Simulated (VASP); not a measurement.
# ZrB (Fm-3m) in VASP: a series of runs

Aim: see how the results for ZrB move with the level of theory and the settings. Levels: LDA+U, HSE06, BLYP, PBE-based screened hybrid with 15 % exact exchange. Tasks: single point, relaxation of cell and atoms.

Program: VASP 6.6.1. These are calculated values, not measurements. Logs are shortened: lines on timing, memory, paths and dates and some standing lists are left out, and cuts for length are marked.

### Step 1. The cell of the first run

The structure is cubic, space group Fm-3m (No. 225). The conventional cell has a = 4.842 Å, b = 4.842 Å, c = 4.842 Å, α = 90.00°, β = 90.00°, γ = 90.00°. Within 3.2 Å of Zr (site symmetry m-3m) lie 6 B at 2.42 Å. Within 3.2 Å of B (site symmetry m-3m) lie 6 Zr at 2.42 Å.

### Step 2. Single point, LDA+U

INCAR

```
SYSTEM = ZrB
ALGO = Normal
EDIFF = 1E-6
ENCUT = 1230
GGA_COMPAT = .False.
ISIF = 2
ISMEAR = -1
LASPH = .True.
LCHARG = .False.
LDAU = .True.
LDAUJ = 0 0
LDAUL = 2 -1
LDAUPRINT = 1
LDAUTYPE = 2
LDAUU = 1 0
LMAXMIX = 4
LREAL = .False.
LWAVE = .False.
NBANDS = 14
NELM = 200
PREC = Accurate
SIGMA = 0.05
```

KPOINTS

```
k-points
0
Gamma
  10 10 10
  0 0 0
```

POSCAR

```
ZrB
1.0
    0.0000000000      2.4207771685      2.4207771685
    2.4207771685      0.0000000000      2.4207771685
    2.4207771685      2.4207771685      0.0000000000
Zr B
1 1
Direct
    0.0000000000      0.0000000000      0.0000000000
    0.5000000000      0.5000000000      0.5000000000
```

Potentials or basis: VASP PAW LDA potentials, release 64 (Zr_sv, B_h).

The run is started by

```
$ cat potpaw_LDA.64/Zr_sv/POTCAR potpaw_LDA.64/B_h/POTCAR > POTCAR
$ mpirun -np 1 vasp_std > vasp.out
```

OUTCAR:

```text
SYSTEM = ZrB
   EDIFF = 1E-6
   ENCUT = 1230
   ISIF = 2
   ISMEAR = -1
   LASPH = .True.
   LREAL = .False.
   NELM = 200
   PREC = Accurate

 ion  position               nearest neighbor table
   1  0.000  0.000  0.000-   2 2.42   2 2.42   2 2.42   2 2.42   2 2.42   2 2.42
   2  0.500  0.500  0.500-   1 2.42   1 2.42   1 2.42   1 2.42   1 2.42   1 2.42

  LATTYP: Found a face centered cubic cell.
 ALAT       =     4.8415543370

  Lattice vectors:

 A1 = (   0.0000000000,   2.4207771685,   2.4207771685)
 A2 = (   2.4207771685,   0.0000000000,   2.4207771685)
 A3 = (   2.4207771685,   2.4207771685,   0.0000000000)

Analysis of symmetry for initial positions (statically):
=====================================================================
 Subroutine PRICEL returns:
 Original cell was already a primitive cell.

 Routine SETGRP: Setting up the symmetry group for a
 face centered cubic supercell.

 Subroutine GETGRP returns: Found 48 space group operations
 (whereof 48 operations were pure point group operations)
 out of a pool of 48 trial point group operations.

The static configuration has the point symmetry O_h .

Analysis of symmetry for dynamics (positions and initial velocities):
=====================================================================
 Subroutine PRICEL returns:
 Original cell was already a primitive cell.

 Routine SETGRP: Setting up the symmetry group for a
 face centered cubic supercell.

 Subroutine GETGRP returns: Found 48 space group operations
 (whereof 48 operations were pure point group operations)
 out of a pool of 48 trial point group operations.

The dynamic configuration has the point symmetry O_h .

 Subroutine INISYM returns: Found 48 space group operations
 (whereof 48 operations are pure point group operations),
 and found     1 'primitive' translations

----------------------------------------------------------------------------------------

                                     Primitive cell

  volume of cell :      28.3723

  direct lattice vectors                    reciprocal lattice vectors
     0.000000000  2.420777168  2.420777168    -0.206545239  0.206545239  0.206545239
     2.420777168  0.000000000  2.420777168     0.206545239 -0.206545239  0.206545239
     2.420777168  2.420777168  0.000000000     0.206545239  0.206545239 -0.206545239

  length of vectors
     3.423495903  3.423495903  3.423495903     0.357746849  0.357746849  0.357746849

  position of ions in fractional coordinates (direct lattice)
     0.000000000  0.000000000  0.000000000
     0.500000000  0.500000000  0.500000000

  ion indices of the primitive-cell ions
   primitive index   ion index
                 1           1
                 2           2

----------------------------------------------------------------------------------------

 KPOINTS: k-points

Automatic generation of k-mesh.
 Grid dimensions read from file:
 generate k-points for:   10   10   10

 Generating k-lattice:

  Cartesian coordinates                     Fractional coordinates (reciprocal lattice)
    -0.020654524  0.020654524  0.020654524     0.100000000  0.000000000  0.000000000
     0.020654524 -0.020654524  0.020654524     0.000000000  0.100000000  0.000000000
     0.020654524  0.020654524 -0.020654524     0.000000000  0.000000000  0.100000000

  Length of vectors
     0.035774685  0.035774685  0.035774685

  Shift w.r.t. Gamma in fractional coordinates (k-lattice)
     0.000000000  0.000000000  0.000000000

 Subroutine IBZKPT returns following result:
 ===========================================

 Found     47 irreducible k-points:

 Following reciprocal coordinates:
            Coordinates               Weight
  0.000000  0.000000  0.000000      1.000000
  0.100000  0.000000  0.000000      8.000000
  0.200000  0.000000  0.000000      8.000000
  0.300000  0.000000  0.000000      8.000000
  0.400000  0.000000  0.000000      8.000000
[... 42 lines left out ...]
   IBRION =     -1    ionic relax: 0-MD 1-quasi-New 2-CG
   NFREE  =      0    steps in history (QN), initial steepest desc. (CG)
   ISIF   =      2    stress and relaxation
   ISYM   =      2    0-nonsym 1-usesym 2-fastsym
   POTIM  = 0.5000    time-step for ionic-motion
   TEBEG  =    0.0;   TEEND  =   0.0 temperature during run
   PSTRESS=    0.0 pullay stress
   NELECT =      15.0000    total number of electrons
   NUPDOWN=      -1.0000    fix difference up-down
   EMIN   =  10.00;   EMAX   =-10.00  energy-range for DOS
   EFERMI =   0.00;   METHOD = LEGACY
   ISMEAR =    -1;   SIGMA  =   0.05  broadening in eV -4-tet -1-fermi 0-gaus
   EFERMI_NEDOS =   21; number of points for ismear=-14 and -15
   IALGO  =     38    algorithm
   IMIX   =      4    mixing-type and parameters
     AMIX     =   0.40;   BMIX     =  1.00
     AMIX_MAG =   1.60;   BMIX_MAG =  1.00
  volume/ion in A,a.u.               =      14.19        95.73
  Fermi-wavevector in a.u.,A,eV,Ry     =   1.323753  2.501531 23.841804  1.752323
  Thomas-Fermi vector in A             =   2.453338
   LORBIT       =      0    0 simple, 1 ext, 2 COOP (PROOUT), +10 PAW based schemes
 LDA+U is selected, type is set to LDAUTYPE =  2
   angular momentum for each species LDAUL =     2   -1
   U (eV)           for each species LDAUU =   1.0  0.0
   J (eV)           for each species LDAUJ =   0.0  0.0
   GGA     = CA    functional components
   LHFCALC =     F    Hartree Fock is set to
   AEXX    =    0.0000 exact exchange contribution
   IVDW    =     0    specifies the selected vdW correction
   LEPSILON=     F    determine dielectric tensor
   LRPA    =     F    only Hartree local field effects (RPA)
 non-spin polarized calculation
  energy-cutoff  :     1230.00
  volume of cell :       28.37
 maximum number of plane-waves:      2812
   NGX = 19   NGY = 19   NGZ = 19

atom =   1  type =  1  l = 2

 onsite density matrix

spin component  1

  0.1265  0.0000  0.0000 -0.0000  0.0000
  0.0000  0.1265  0.0000 -0.0000 -0.0000
  0.0000  0.0000  0.2336 -0.0000  0.0000
 -0.0000 -0.0000 -0.0000  0.1265 -0.0000
  0.0000 -0.0000  0.0000 -0.0000  0.2336

spin component  2

  0.1265  0.0000  0.0000 -0.0000  0.0000
  0.0000  0.1265  0.0000 -0.0000 -0.0000
  0.0000  0.0000  0.2336 -0.0000  0.0000
 -0.0000 -0.0000 -0.0000  0.1265 -0.0000
  0.0000 -0.0000  0.0000 -0.0000  0.2336

 occupancies and eigenvectors

  o =  0.1265  v =  1.0000  0.0000  0.0000  0.0000  0.0000  0.0000  0.0000  0.0000  0.0000  0.0000      0.0000  0.0000  0.0000  0.0000  0.0000  0.0000  0.0000  0.0000  0.0000  0.0000
  o =  0.1265  v =  0.0000  0.0000  0.0000  0.0000  0.0000  1.0000  0.0000  0.0000  0.0000  0.0000      0.0000  0.0000  0.0000  0.0000  0.0000  0.0000  0.0000  0.0000  0.0000  0.0000
  o =  0.1265  v =  0.0000  0.9699 -0.0000 -0.2434  0.0000  0.0000  0.0000  0.0000  0.0000  0.0000      0.0000  0.0000  0.0000  0.0000  0.0000  0.0000  0.0000  0.0000  0.0000  0.0000
  o =  0.1265  v =  0.0000  0.0000  0.0000  0.0000  0.0000  0.0000  0.9699 -0.0000 -0.2434  0.0000      0.0000  0.0000  0.0000  0.0000  0.0000  0.0000  0.0000  0.0000  0.0000  0.0000
  o =  0.1265  v =  0.0000 -0.2434  0.0000 -0.9699 -0.0000  0.0000  0.0000  0.0000  0.0000  0.0000      0.0000  0.0000  0.0000  0.0000  0.0000  0.0000  0.0000  0.0000  0.0000  0.0000
  o =  0.1265  v =  0.0000  0.0000  0.0000  0.0000  0.0000  0.0000 -0.2434  0.0000 -0.9699 -0.0000      0.0000  0.0000  0.0000  0.0000  0.0000  0.0000  0.0000  0.0000  0.0000  0.0000
  o =  0.2336  v =  0.0000  0.0000  0.0000  0.0000  0.0000  0.0000 -0.0000 -0.9982  0.0000  0.0603      0.0000  0.0000  0.0000  0.0000  0.0000  0.0000  0.0000  0.0000  0.0000  0.0000
  o =  0.2336  v =  0.0000 -0.0000 -0.9982  0.0000  0.0603  0.0000  0.0000  0.0000  0.0000  0.0000      0.0000  0.0000  0.0000  0.0000  0.0000  0.0000  0.0000  0.0000  0.0000  0.0000
  o =  0.2336  v =  0.0000  0.0000  0.0000  0.0000  0.0000  0.0000  0.0000 -0.0603  0.0000 -0.9982      0.0000  0.0000  0.0000  0.0000  0.0000  0.0000  0.0000  0.0000  0.0000  0.0000
  o =  0.2336  v =  0.0000  0.0000 -0.0603  0.0000 -0.9982  0.0000  0.0000  0.0000  0.0000  0.0000      0.0000  0.0000  0.0000  0.0000  0.0000  0.0000  0.0000  0.0000  0.0000  0.0000

 number of electron      15.0000000 magnetization

 Free energy of the ion-electron system (eV)
  ---------------------------------------------------
  ext. energy  EPLUGINS =         0.00000000
  ---------------------------------------------------
  free energy    TOTEN  =       -16.82481838 eV

  energy without entropy =      -16.81279336  energy(sigma->0) =      -16.81880587

 E-fermi :   8.1619     XC(G=0): -11.8862

 val. band max:        8.1567686130   @ k =  -0.2000   0.1000   0.0000
 cond. band min:       8.1790182165   @ k =   0.3000   0.2000   0.1000
 fundamental gap:      0.0222496035
 Fermi energy:         8.1618553426

 k-point     1 :       0.0000    0.0000    0.0000
  band No.  band energies     occupation
      1     -39.0798      2.00000
      2     -17.0329      2.00000
      3     -17.0329      2.00000
      4     -17.0329      2.00000
      5       0.0729      2.00000
      6      10.0047      0.00000
      7      10.0047      0.00000
      8      10.0047      0.00000
      9      11.4737      0.00000
     10      11.4737      0.00000
     11      11.6284      0.00000
     12      11.6284      0.00000
     13      11.6284      0.00000
     14      18.8856      0.00000
[... 377 lines left out ...]
      1     -39.0040      2.00000
      2     -17.4946      2.00000
      3     -17.2200      2.00000
      4     -17.2006      2.00000
      5       2.2453      2.00000
      6       6.4347      2.00000
      7       7.5972      1.99998
      8       9.3203      0.00000
      9      10.0542      0.00000
     10      13.1259      0.00000
     11      14.5175      0.00000
     12      14.7446      0.00000
     13      18.3210      0.00000
     14      20.3409      0.00000

 [... further k-points ...]

------------------------ aborting loop because EDIFF is reached ----------------------------------------

  FORCE on cell =-STRESS in cart. coord.  units (eV):
  Direction    XX          YY          ZZ          XY          YZ          ZX
  --------------------------------------------------------------------------------------
  -------------------------------------------------------------------------------------
  Total        0.2503788      0.2503788      0.2503788      0.0000000      0.0000000      0.0000000
  in kB       14.1388390     14.1388390     14.1388390      0.0000000      0.0000000      0.0000000
  external PRESSURE =      14.1388390 kB  Pullay stress =       0.0000000 kB

 VOLUME and BASIS-vectors are now :
 -----------------------------------------------------------------------------
  energy-cutoff  :     1230.00
  volume of cell :       28.37
      direct lattice vectors                 reciprocal lattice vectors
     0.000000000  2.420777168  2.420777168    -0.206545239  0.206545239  0.206545239
     2.420777168  0.000000000  2.420777168     0.206545239 -0.206545239  0.206545239
     2.420777168  2.420777168  0.000000000     0.206545239  0.206545239 -0.206545239

 POSITION                                       TOTAL-FORCE (eV/Angst)
 -----------------------------------------------------------------------------------
      0.00000      0.00000      0.00000         0.000000     -0.000000     -0.000000
      2.42078      2.42078      2.42078        -0.000000      0.000000      0.000000
 -----------------------------------------------------------------------------------
    total drift:                                0.000000     -0.000000     -0.000000

  FREE ENERGIE OF THE ION-ELECTRON SYSTEM (eV)
  ---------------------------------------------------
  free  energy   TOTEN  =       -16.8248183828 eV

  energy  without entropy=      -16.8127933597  energy(sigma->0) =      -16.81880587
```

It took 58 s on 1 thread of Intel Xeon Platinum 8259CL at 2.50GHz (Skylake/Cascade Lake), shared host; peak memory 0.24 GiB.

What came out:

```yaml
Free_energy: -16.8248 eV
Pressure: 1.4 GPa
Band_gap_on_the_k_mesh: zero (an odd number of electrons rules out a gap without spin polarisation)
```

Levels at points of the mesh, in eV from the Fermi level:
| k point | band 4 | band 5 | band 6 | band 7 | band 8 | band 9 | band 10 | band 11 | band 12 | band 13 |
| --- | --- | --- | --- | --- | --- | --- | --- | --- | --- | --- |
| (0.00, 0.00, 0.00) | -25.19 | -8.09 | 1.84 | 1.84 | 1.84 | 3.31 | 3.31 | 3.47 | 3.47 | 3.47 |
| (0.50, 0.00, 0.00) | -25.26 | -3.97 | -3.92 | -1.20 | -1.20 | 5.11 | 5.11 | 6.40 | 7.64 | 11.77 |
| (0.50, 0.50, 0.00) | -25.41 | -6.09 | -0.81 | -0.73 | 2.11 | 2.11 | 4.82 | 6.10 | 6.10 | 9.00 |

Eigenvalues of the final occupation matrices:
```
    site  spin  trace               eigenvalues
site 1 d     1   0.85  0.13 0.13 0.13 0.23 0.23
site 1 d     2   0.85  0.13 0.13 0.13 0.23 0.23
```

Caveat: an odd number of electrons without spin polarisation forces a metal; a magnetic or distorted state may lie lower; U without spin polarisation on a metal has little footing; the U is typed as a test and isn't derived for this compound.

(Part 1 of 2 ends here.)

The gap in the log of VASP goes by the Fermi energy; the results here count the filled bands.